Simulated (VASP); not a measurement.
# Al32H (a cell with a defect) in VASP: further runs, part 2 of 2

VASP 6.6.1. The steps go on from the part before.

## (3) Single point, LDA

The input, INCAR:

```
PREC = Accurate
ENCUT = 520
EDIFF = 1E-7
ISMEAR = 0
SIGMA = 0.15
LREAL = Auto
LASPH = True
NELM = 60
ALGO = Normal
ISIF = 2
LWAVE = False
LCHARG = False
NBANDS = 70
```

The input, KPOINTS:

```
regular mesh
0
Gamma
  3 3 3
```

The input, POSCAR:

```
Al32H
1.0
    8.1000000000      0.0000000000      0.0000000000
    0.0000000000      8.1000000000      0.0000000000
    0.0000000000      0.0000000000      8.1000000000
Al H
32 1
Direct
    0.4972716049      0.0006880247     -0.0017679012
    0.7490604938      0.2450554321     -0.0027416049
    0.7480777778     -0.0013149383      0.2511695062
   -0.0009451852     -0.0012551852      0.0002172840
    0.2493482716      0.2490429630     -0.0004435802
    0.4998243210      0.4995212346     -0.0007166667
    0.7480987654      0.7477959259      0.0002493827
    0.2453880247      0.0016892593      0.2501702469
    0.4989600000      0.2504274074      0.2499082716
    0.7588758025      0.4840298765      0.2402864198
    0.4998407407     -0.0003259259      0.4994139506
    0.7493133333      0.2504818519      0.5002217284
    0.7490703704      0.0017727160      0.7539144444
    0.0009951852      0.4969706173     -0.0017786420
    0.2453649383      0.7487566667     -0.0027240741
    0.0020127160      0.2450777778      0.2501646914
    0.2507341975      0.4986653086      0.2499071605
    0.4843628395      0.7585680247      0.2403101235
    0.0010039506      0.0007066667      0.5019293827
    0.2485625926      0.2482674074      0.5005928395
    0.4957779012      0.4954834568      0.5034256790
    0.7589697531      0.7586865432      0.5151390123
    0.2493451852     -0.0006520988      0.7498775309
    0.4986467901      0.2482734568      0.7506669136
    0.7493008642      0.4986753086      0.7485086420
   -0.0010196296      0.7477722222      0.2511716049
   -0.0000295062      0.4995446914      0.4994072840
    0.2507808642      0.7490186420      0.5002254321
   -0.0003548148      0.2490456790      0.7498713580
    0.2485724691      0.4983479012      0.7506625926
    0.4989654321      0.7490055556      0.7485170370
    0.0020775309      0.7487730864      0.7539145679
    0.6539909877      0.6536554321      0.3455286420
```

Potentials or basis: VASP PAW LDA potentials, release 64 (Al, H).

The run is started by

```console
$ cat potpaw_LDA.64/Al/POTCAR potpaw_LDA.64/H/POTCAR > POTCAR
$ mpirun -np 1 vasp_std > vasp.out
```

OUTCAR:

```text
PREC = Accurate
   ENCUT = 520
   EDIFF = 1E-7
   ISMEAR = 0
   LREAL = Auto
   LASPH = True
   NELM = 60
   ISIF = 2

 ion  position               nearest neighbor table
   1  0.497  0.001  0.998-  18 2.78  24 2.84  13 2.84   2 2.84   5 2.84  23 2.84  31 2.87   9 2.87
                             7 2.89   3 2.89   8 2.89  15 2.89
   2  0.749  0.245  0.997-  10 2.76  13 2.79   1 2.84   4 2.84  24 2.85  29 2.85   3 2.87  25 2.88
                             9 2.88   6 2.89  14 2.89  16 2.90
   3  0.748  0.999  0.251-  11 2.84   2 2.87  16 2.87  12 2.87   9 2.87   7 2.87  26 2.87   4 2.87
                            19 2.88   1 2.89  18 2.89  22 2.89
   4  0.999  0.999  0.000-  32 2.84  16 2.84   8 2.84  13 2.84  15 2.84   2 2.84   5 2.87  23 2.87
                            29 2.87   7 2.87  26 2.87   3 2.87
   5  0.249  0.249  1.000-   1 2.84  14 2.84  16 2.85   8 2.85  24 2.85  30 2.85  23 2.86  29 2.86
                             9 2.86  17 2.86   4 2.87   6 2.87
   6  0.500  0.500  0.999-   7 2.84  17 2.86   9 2.86  24 2.86  30 2.86  31 2.87  25 2.87  10 2.87
                            18 2.87   5 2.87  15 2.89   2 2.89
   7  0.748  0.748  0.000-   6 2.84  13 2.87  32 2.87  25 2.87  31 2.87  26 2.87   3 2.87   4 2.87
                             1 2.89  14 2.89  18 2.89  10 2.89
   8  0.245  0.002  0.250-  18 2.76  16 2.79  19 2.84   4 2.84  20 2.85   5 2.85  26 2.87   9 2.88
[... 1172 lines left out ...]
     60       9.5437      0.00000
 [bands above 60 left out]

------------------------ aborting loop because EDIFF is reached ----------------------------------------

  FORCE on cell =-STRESS in cart. coord.  units (eV):
  Direction    XX          YY          ZZ          XY          YZ          ZX
  --------------------------------------------------------------------------------------
  -------------------------------------------------------------------------------------
  Total       -9.1300765     -9.1281429     -9.1211513     -0.5346585      0.5524092      0.5496665
  in kB      -27.5251658    -27.5193364    -27.4982581     -1.6118774      1.6653918      1.6571233
  external PRESSURE =     -27.5142534 kB  Pullay stress =       0.0000000 kB

 VOLUME and BASIS-vectors are now :
 -----------------------------------------------------------------------------
  energy-cutoff  :      520.00
  volume of cell :      531.44
      direct lattice vectors                 reciprocal lattice vectors
     8.100000000  0.000000000  0.000000000     0.123456790  0.000000000  0.000000000
     0.000000000  8.100000000  0.000000000     0.000000000  0.123456790  0.000000000
     0.000000000  0.000000000  8.100000000     0.000000000  0.000000000  0.123456790

 POSITION                                       TOTAL-FORCE (eV/Angst)
 -----------------------------------------------------------------------------------
      4.02790      0.00557      8.08568         0.003942      0.010756     -0.012180
      6.06739      1.98495      8.07779         0.003945      0.001301     -0.005005
      6.05943      8.08935      2.03447         0.002992     -0.004648     -0.002200
      8.09234      8.08983      0.00176         0.003663      0.004365     -0.002325
      2.01972      2.01725      8.09641         0.004216      0.004892     -0.000244
      4.04858      4.04612      8.09419         0.003891      0.004425      0.000032
[... 25 lines left out ...]
      0.01683      6.06506      6.10671         0.003139      0.004162     -0.003215
      5.29733      5.29461      2.79878        -0.173206     -0.173654      0.170567
 -----------------------------------------------------------------------------------
    total drift:                                0.023992      0.040322      0.007161

  FREE ENERGIE OF THE ION-ELECTRON SYSTEM (eV)
  ---------------------------------------------------
  free  energy   TOTEN  =      -137.6297540722 eV

  energy  without entropy=     -137.5492805190  energy(sigma->0) =     -137.58951730
```

OSZICAR:

```text
N       E                     dE             d eps       ncg     rms          rms(c)
DAV:   1     0.120027134199E+03    0.12003E+03   -0.34056E+04  1960   0.111E+03
DAV:   2    -0.124482832032E+03   -0.24451E+03   -0.22871E+03  2312   0.146E+02
DAV:   3    -0.138494039120E+03   -0.14011E+02   -0.13384E+02  2448   0.283E+01
DAV:   4    -0.138771865347E+03   -0.27783E+00   -0.27535E+00  2314   0.409E+00
DAV:   5    -0.138775013299E+03   -0.31480E-02   -0.31453E-02  2356   0.479E-01    0.807E+00
DAV:   6    -0.138022641857E+03    0.75237E+00   -0.20669E-01  2676   0.141E+00    0.456E+00
DAV:   7    -0.137640711527E+03    0.38193E+00   -0.69234E-01  2192   0.199E+00    0.838E-01
DAV:   8    -0.137634047644E+03    0.66639E-02   -0.80558E-02  2272   0.736E-01    0.505E-01
DAV:   9    -0.137630122231E+03    0.39254E-02   -0.21818E-02  2232   0.303E-01    0.191E-01
DAV:  10    -0.137629886332E+03    0.23590E-03   -0.28077E-03  2280   0.129E-01    0.150E-01
DAV:  11    -0.137629802893E+03    0.83438E-04   -0.20797E-04  2290   0.343E-02    0.441E-02
DAV:  12    -0.137629746145E+03    0.56749E-04   -0.13717E-04  2448   0.335E-02    0.627E-03
DAV:  13    -0.137629754745E+03   -0.86000E-05   -0.88103E-05  2232   0.187E-02    0.857E-03
DAV:  14    -0.137629754030E+03    0.71431E-06   -0.15148E-06  2696   0.353E-03    0.343E-03
DAV:  15    -0.137629754249E+03   -0.21874E-06   -0.19705E-06  2192   0.288E-03    0.267E-03
DAV:  16    -0.137629754082E+03    0.16729E-06   -0.25783E-07  2120   0.134E-03    0.123E-03
DAV:  17    -0.137629754072E+03    0.97057E-08   -0.23213E-07  1760   0.844E-04
   1 F= -.13762975E+03 E0= -.13758952E+03  d E =-.804736E-01
```

stdout:

```text
POSCAR found type information on POSCAR AlH
 POSCAR found :  2 types and      33 ions
 scaLAPACK will be used
 LDA part: xc-table for (Slater(with rela. corr.)+CA(PZ))
 , standard interpolation
 POSCAR, INCAR and KPOINTS ok, starting setup
 FFT: planning ... GRIDC
 FFT: planning ... GRID_SOFT
 FFT: planning ... GRID
 WAVECAR not read
 entering main loop
```

Run time: 13 min. Hardware: 1 thread of Intel Xeon Platinum 8259CL at 2.50GHz (Skylake/Cascade Lake), shared host; peak memory 0.57 GiB.

What came out:

```yaml
Free_energy: -137.6298 eV
Pressure: -2.8 GPa
Largest_force: 0.299 eV/Å
Band_gap_on_the_k_mesh: zero (an odd number of electrons rules out a gap without spin polarisation)
```

Forces in eV/Å, atoms in the order of the input:
```
Al   0.004  0.011 -0.012
Al   0.004  0.001 -0.005
Al   0.003 -0.005 -0.002
Al   0.004  0.004 -0.002
Al   0.004  0.005  0.000
Al   0.004  0.004  0.000
Al   0.002  0.002  0.004
Al   0.002  0.004 -0.005
Al   0.011  0.004 -0.001
Al   0.024  0.009 -0.023
Al   0.004  0.002 -0.001
Al   0.004  0.003 -0.008
Al   0.004  0.003 -0.004
Al   0.010  0.004 -0.012
Al   0.002  0.004 -0.005
Al   0.005  0.000 -0.005
Al   0.004  0.010 -0.001
Al   0.010  0.022 -0.023
Al   0.011  0.011 -0.005
Al   0.004  0.004 -0.005
Al   0.005  0.005 -0.008
Al   0.021  0.021 -0.014
Al   0.005  0.003 -0.003
Al   0.005  0.005 -0.004
Al   0.001  0.009 -0.003
Al  -0.005  0.003 -0.002
Al   0.001  0.005 -0.001
Al   0.003  0.003 -0.008
Al   0.002  0.006 -0.003
Al   0.005  0.006 -0.003
Al   0.009  0.002 -0.003
Al   0.003  0.004 -0.003
H   -0.173 -0.174  0.171
```

Levels at points of the mesh, in eV from the Fermi level:
```tsv
k point	band 45	band 46	band 47	band 48	band 49	band 50	band 51	band 52
(0.00, 0.00, 0.00)	-0.67	0.24	0.24	0.24	0.28	0.34	0.34	0.78
```
